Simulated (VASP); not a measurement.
# In3Sb (P6/mmm) in VASP: notebook

In3Sb is run at these levels: PBE; tasks: single point.

All numbers are computed with VASP 6.6.1; they aren't measurements. Logs are shortened: lines on timing, memory, paths and dates and some standing lists are left out, and cuts for length are marked.

### 1 The cell of the first run

It takes space group P6/mmm (No. 191, hexagonal). Conventional cell: a = 5.563 Å, b = 5.563 Å, c = 5.740 Å, α = 90.00°, β = 90.00°, γ = 120.00°. In (site symmetry -6m2) has 6 In at 3.21 Å and 6 Sb at 4.31 Å within 4.4 Å. Within 3.8 Å of In (site symmetry 6/mmm) lie 2 Sb at 2.87 Å and 6 In at 3.21 Å. Within 3.8 Å of Sb (site symmetry 6/mmm) lie 2 In at 2.87 Å.

The cell was generated, and may not be a known phase.

### 2 Single point, PBE

The input, INCAR:

```
SYSTEM = In3Sb
ALGO = Normal
EDIFF = 1E-6
ENCUT = 520
GGA = PE
ISIF = 2
ISMEAR = 0
LASPH = .TRUE.
LCHARG = .FALSE.
LREAL = .FALSE.
LWAVE = .FALSE.
NBANDS = 30
NELM = 100
PREC = Accurate
SIGMA = 0.1
```

The input, KPOINTS:

```
k-points
0
G
  6 6 4
  0 0 0
```

The input, POSCAR:

```
In3Sb
1.0
    5.5633555643     -0.0000000029      0.0000000000
   -2.7816777796      4.8180072504      0.0000000000
    0.0000000000      0.0000000000      5.7401184126
In Sb
3 1
Direct
    0.3333333333      0.6666666667      0.0000000000
    0.6666666667      0.3333333333      0.0000000000
    0.0000000000      0.0000000000      0.0000000000
    0.0000000000      0.0000000000      0.5000000000
```

Potentials or basis: VASP PAW PBE potentials, release 64 (In_d, Sb).

On the command line:

```
$ cat potpaw_PBE.64/In_d/POTCAR potpaw_PBE.64/Sb/POTCAR > POTCAR
$ mpirun -np 1 vasp_std > vasp.out
```

OUTCAR:

```text
SYSTEM = In3Sb
   EDIFF = 1E-6
   ENCUT = 520
   GGA = PE
   ISIF = 2
   ISMEAR = 0
   LASPH = .TRUE.
   LREAL = .FALSE.
   NELM = 100
   PREC = Accurate

 ion  position               nearest neighbor table
   1  0.333  0.667  0.000-   3 3.21   2 3.21   2 3.21   3 3.21   3 3.21   2 3.21
   2  0.667  0.333  0.000-   3 3.21   1 3.21   1 3.21   3 3.21   3 3.21   1 3.21
   3  0.000  0.000  0.000-   4 2.87   4 2.87   1 3.21   2 3.21   1 3.21   2 3.21   2 3.21   1 3.21

   4  0.000  0.000  0.500-   3 2.87   3 2.87

  LATTYP: Found a hexagonal cell.
 ALAT       =     5.5633555643
 C/A-ratio  =     1.0317727038

  Lattice vectors:

 A1 = (   5.5633555643,  -0.0000000029,   0.0000000000)
 A2 = (  -2.7816777796,   4.8180072504,   0.0000000000)
 A3 = (   0.0000000000,   0.0000000000,   5.7401184126)

Analysis of symmetry for initial positions (statically):
=====================================================================
 Subroutine PRICEL returns:
 Original cell was already a primitive cell.

 Routine SETGRP: Setting up the symmetry group for a
 hexagonal supercell.

 Subroutine GETGRP returns: Found 24 space group operations
 (whereof 24 operations were pure point group operations)
 out of a pool of 24 trial point group operations.

The static configuration has the point symmetry D_6h.

Analysis of symmetry for dynamics (positions and initial velocities):
=====================================================================
 Subroutine PRICEL returns:
 Original cell was already a primitive cell.

 Routine SETGRP: Setting up the symmetry group for a
 hexagonal supercell.

 Subroutine GETGRP returns: Found 24 space group operations
 (whereof 24 operations were pure point group operations)
 out of a pool of 24 trial point group operations.

The dynamic configuration has the point symmetry D_6h.

 Subroutine INISYM returns: Found 24 space group operations
 (whereof 24 operations are pure point group operations),
 and found     1 'primitive' translations

----------------------------------------------------------------------------------------

                                     Primitive cell

  volume of cell :     153.8598

  direct lattice vectors                    reciprocal lattice vectors
     5.563355564 -0.000000003  0.000000000     0.179747634  0.103777345  0.000000000
    -2.781677780  4.818007250  0.000000000     0.000000000  0.207554690  0.000000000
     0.000000000  0.000000000  5.740118413     0.000000000  0.000000000  0.174212434

  length of vectors
     5.563355564  5.563355564  5.740118413     0.207554690  0.207554690  0.174212434

  position of ions in fractional coordinates (direct lattice)
     0.333333333  0.666666667  0.000000000
     0.666666667  0.333333333  0.000000000
     0.000000000  0.000000000  0.000000000
     0.000000000  0.000000000  0.500000000

  ion indices of the primitive-cell ions
   primitive index   ion index
                 1           1
                 2           2
                 3           3
                 4           4

----------------------------------------------------------------------------------------

 KPOINTS: k-points

Automatic generation of k-mesh.
 Grid dimensions read from file:
 generate k-points for:    6    6    4

 Generating k-lattice:

  Cartesian coordinates                     Fractional coordinates (reciprocal lattice)
     0.029957939  0.017296224  0.000000000     0.166666667  0.000000000  0.000000000
     0.000000000  0.034592448  0.000000000    -0.000000000  0.166666667  0.000000000
     0.000000000  0.000000000  0.043553108     0.000000000  0.000000000  0.250000000

  Length of vectors
     0.034592448  0.034592448  0.043553108

  Shift w.r.t. Gamma in fractional coordinates (k-lattice)
     0.000000000  0.000000000  0.000000000

 Subroutine IBZKPT returns following result:
 ===========================================

 Found     21 irreducible k-points:

 Following reciprocal coordinates:
            Coordinates               Weight
  0.000000  0.000000  0.000000      1.000000
  0.166667 -0.000000  0.000000      6.000000
  0.333333  0.000000  0.000000      6.000000
  0.500000 -0.000000  0.000000      3.000000
  0.166667  0.166667  0.000000      6.000000
  0.333333  0.166667  0.000000     12.000000
[... 13 lines left out ...]
  0.333333  0.166667  0.500000     12.000000
  0.333333  0.333333  0.500000      2.000000
   k-points           NKPTS =     21   k-points in BZ     NKDIM =     21   number of bands    NBANDS=     30
   number of dos      NEDOS =    301   number of ions     NIONS =      4
   total plane-waves  NPLWV =  84672
   dimension x,y,z NGX =    42 NGY =   42 NGZ =   48
   dimension x,y,z NGXF=    84 NGYF=   84 NGZF=   96
   ions per type =               3   1
   NGX,Y,Z   is equivalent  to a cutoff of  12.55, 12.55, 13.90 a.u.
   NGXF,Y,Z  is equivalent  to a cutoff of  25.10, 25.10, 27.80 a.u.
 SYSTEM =  In3Sb
   PREC   = accura    normal or accurate (medium, high low for compatibility)
   ISTART =      0    job   : 0-new  1-cont  2-samecut
   ICHARG =      2    charge: 1-file 2-atom 10-const
   ISPIN  =      1    spin polarized calculation?
   LNONCOLLINEAR =      F non collinear calculations
   LSORBIT =      F    spin-orbit coupling
   LASPH  =      T    aspherical Exc in radial PAW
   ENCUT  =  520.0 eV  38.22 Ry    6.18 a.u.  10.34 10.34 10.67*2*pi/ulx,y,z
   NELM   =    100;   NELMIN=  2; NELMDL= -5     # of ELM steps
   EDIFF  = 0.1E-05   stopping-criterion for ELM
   LREAL  =      F    real-space projection
   EDIFFG = 0.1E-04   stopping-criterion for IOM
   NSW    =      0    number of steps for IOM
   IBRION =     -1    ionic relax: 0-MD 1-quasi-New 2-CG
   NFREE  =      0    steps in history (QN), initial steepest desc. (CG)
   ISIF   =      2    stress and relaxation
   ISYM   =      2    0-nonsym 1-usesym 2-fastsym
   POTIM  = 0.5000    time-step for ionic-motion
   TEBEG  =    0.0;   TEEND  =   0.0 temperature during run
   PSTRESS=    0.0 pullay stress
   NELECT =      44.0000    total number of electrons
   NUPDOWN=      -1.0000    fix difference up-down
   EMIN   =  10.00;   EMAX   =-10.00  energy-range for DOS
   EFERMI =   0.00;   METHOD = LEGACY
   ISMEAR =     0;   SIGMA  =   0.10  broadening in eV -4-tet -1-fermi 0-gaus
   EFERMI_NEDOS =   21; number of points for ismear=-14 and -15
   IALGO  =     38    algorithm
   IMIX   =      4    mixing-type and parameters
     AMIX     =   0.40;   BMIX     =  1.00
     AMIX_MAG =   1.60;   BMIX_MAG =  1.00
  volume/ion in A,a.u.               =      38.46       259.57
  Fermi-wavevector in a.u.,A,eV,Ry     =   1.078576  2.038213 15.828009  1.163326
  Thomas-Fermi vector in A             =   2.214518
   LORBIT       =      0    0 simple, 1 ext, 2 COOP (PROOUT), +10 PAW based schemes
   GGA     = PE    functional components
   LHFCALC =     F    Hartree Fock is set to
   AEXX    =    0.0000 exact exchange contribution
   IVDW    =     0    specifies the selected vdW correction
   LEPSILON=     F    determine dielectric tensor
   LRPA    =     F    only Hartree local field effects (RPA)
 non-spin polarized calculation
 Gauss-broadening in eV      SIGMA  =   0.10
  energy-cutoff  :      520.00
  volume of cell :      153.86
 maximum number of plane-waves:      4168
 NGX is ok and might be reduce to    42
   NGX = 21   NGY = 21   NGZ = 21

 number of electron      43.9999982 magnetization

 Free energy of the ion-electron system (eV)
  ---------------------------------------------------
  ext. energy  EPLUGINS =         0.00000000
  ---------------------------------------------------
  free energy    TOTEN  =       -10.30023005 eV

  energy without entropy =      -10.29039352  energy(sigma->0) =      -10.29531179

 E-fermi :   3.7724     XC(G=0):  -8.2886

 val. band max:        3.7564221991   @ k =   0.0000   0.0000   0.5000
 cond. band min:       3.7797561383   @ k =   0.0000   0.0000   0.0000
 fundamental gap:      0.0233339391
 Fermi energy:         3.7724234869

 k-point     1 :       0.0000    0.0000    0.0000
  band No.  band energies     occupation
      1     -10.9692      2.00000
      2     -10.8508      2.00000
      3     -10.8508      2.00000
      4     -10.8220      2.00000
      5     -10.8220      2.00000
      6     -10.7510      2.00000
[... 22 lines left out ...]
     29       8.3216      0.00000
     30      10.0777      0.00000

 k-point     2 :       0.1667   -0.0000    0.0000
  band No.  band energies     occupation
      1     -10.9489      2.00000
      2     -10.8694      2.00000
      3     -10.8666      2.00000
      4     -10.8340      2.00000
      5     -10.8256      2.00000
      6     -10.7904      2.00000
[... 22 lines left out ...]
     29       8.8789      0.00000
     30       9.7354      0.00000

 k-point     3 :       0.3333    0.0000    0.0000
  band No.  band energies     occupation
      1     -10.9861      2.00000
      2     -10.9041      2.00000
      3     -10.8979      2.00000
      4     -10.8514      2.00000
      5     -10.8191      2.00000
      6     -10.8171      2.00000
[... 22 lines left out ...]
     29       9.2339      0.00000
     30       9.3557      0.00000

 k-point     4 :       0.5000   -0.0000    0.0000
  band No.  band energies     occupation
      1     -11.0347      2.00000
      2     -10.9121      2.00000
      3     -10.8737      2.00000
      4     -10.8585      2.00000
      5     -10.8324      2.00000
      6     -10.8085      2.00000
[... 22 lines left out ...]
     29       9.1311      0.00000
     30       9.1539      0.00000

 k-point     5 :       0.1667    0.1667    0.0000
  band No.  band energies     occupation
      1     -10.9350      2.00000
      2     -10.9298      2.00000
      3     -10.9201      2.00000
      4     -10.8415      2.00000
      5     -10.8274      2.00000
      6     -10.8217      2.00000
[... 22 lines left out ...]
     29       9.5953      0.00000
     30      10.1635      0.00000
[... 427 lines left out ...]
     29       9.0333      0.00000
     30       9.1773      0.00000

 k-point    19 :       0.1667    0.1667    0.5000
  band No.  band energies     occupation
      1     -10.9339      2.00000
      2     -10.9286      2.00000
      3     -10.9200      2.00000
      4     -10.8425      2.00000
      5     -10.8285      2.00000
      6     -10.8190      2.00000
[... 22 lines left out ...]
     29       7.8213      0.00000
     30       9.8969      0.00000

 k-point    20 :       0.3333    0.1667    0.5000
  band No.  band energies     occupation
      1     -11.0116      2.00000
      2     -10.9549      2.00000
      3     -10.9402      2.00000
      4     -10.8492      2.00000
      5     -10.8119      2.00000
      6     -10.7777      2.00000
[... 22 lines left out ...]
     29       9.3158      0.00000
     30       9.9888      0.00000

 k-point    21 :       0.3333    0.3333    0.5000
  band No.  band energies     occupation
      1     -11.0039      2.00000
      2     -10.9884      2.00000
      3     -10.9884      2.00000
      4     -10.8397      2.00000
      5     -10.7942      2.00000
      6     -10.7942      2.00000
[... 22 lines left out ...]
     29      10.0514      0.00000
     30      10.9165      0.00000

------------------------ aborting loop because EDIFF is reached ----------------------------------------

  FORCE on cell =-STRESS in cart. coord.  units (eV):
  Direction    XX          YY          ZZ          XY          YZ          ZX
  --------------------------------------------------------------------------------------
  -------------------------------------------------------------------------------------
  Total        0.0760338      0.0760338     -0.0958956      0.0000000     -0.0000000      0.0000000
  in kB        0.7917578      0.7917578     -0.9985831      0.0000000     -0.0000000      0.0000000
  external PRESSURE =       0.1949775 kB  Pullay stress =       0.0000000 kB

 VOLUME and BASIS-vectors are now :
 -----------------------------------------------------------------------------
  energy-cutoff  :      520.00
  volume of cell :      153.86
      direct lattice vectors                 reciprocal lattice vectors
     5.563355564 -0.000000003  0.000000000     0.179747634  0.103777345  0.000000000
    -2.781677780  4.818007250  0.000000000     0.000000000  0.207554690  0.000000000
     0.000000000  0.000000000  5.740118413     0.000000000  0.000000000  0.174212434

 POSITION                                       TOTAL-FORCE (eV/Angst)
 -----------------------------------------------------------------------------------
      0.00000      3.21200      0.00000        -0.000000      0.000000      0.000000
      2.78168      1.60600      0.00000         0.000000     -0.000000      0.000000
      0.00000      0.00000      0.00000        -0.000000      0.000000      0.000000
      0.00000      0.00000      2.87006         0.000000      0.000000      0.000000
 -----------------------------------------------------------------------------------
    total drift:                               -0.000000      0.000000      0.000000

  FREE ENERGIE OF THE ION-ELECTRON SYSTEM (eV)
  ---------------------------------------------------
  free  energy   TOTEN  =       -10.3002300538 eV

  energy  without entropy=      -10.2903935228  energy(sigma->0) =      -10.29531179
```

Run time: 3.3 min. Hardware: 1 thread of Intel Xeon 8259CL, shared host; peak memory 0.32 GiB.

What came out:

```
Free energy            : -10.3002 eV
Pressure               : 0.0 GPa
Band gap on the k mesh : zero (bands 22 and 23 overlap by 0.84 eV)
```

Caveat: spin-orbit coupling is left out, which moves the levels of the heavy elements.

[end of part 1 of 2]

The gap in the log of VASP goes by the Fermi energy; the results here count the filled bands.